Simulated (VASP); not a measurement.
A run of VASP 6.6.1 is set up as follows.

The input INCAR:

```
PREC = Accurate ; ENCUT = 500
EDIFF = 1E-6 ; ISMEAR = -1
SIGMA = 0.05 ; LREAL = False
LASPH = True ; NELM = 120
ALGO = Normal ; ISIF = 2
LWAVE = False ; LCHARG = False
GGA = PS ; NBANDS = 10
GGA_COMPAT = False
```

Contents of KPOINTS:

```
Automatic mesh
0
Gamma
  10 10 10
```

The input POSCAR:

```
Rb
1.0
    0.0000000000      3.5300000000      3.5300000000
    3.5300000000      0.0000000000      3.5300000000
    3.5300000000      3.5300000000      0.0000000000
Rb
1
Direct
    0.0000000000      0.0000000000      0.0000000000
```

Potentials or basis: VASP PAW PBE potentials, release 64 (Rb_sv).

The run is started by

```bash
$ cat potpaw_PBE.64/Rb_sv/POTCAR > POTCAR
$ mpirun -np 1 vasp_std > vasp.out
```

Q: Predict the band gap on the k mesh.

A: Zero (an odd number of electrons rules out a gap without spin polarisation).

Q: What does it give for the pressure?

A: 0.0 GPa.

Caveat: the PAW data sets were made with another functional, which shifts forces and pressure a little.

The PBEsol single point behind this took 33 s on one MPI rank of Intel Xeon 8481C. The host was shared with other jobs, which can slow a run.
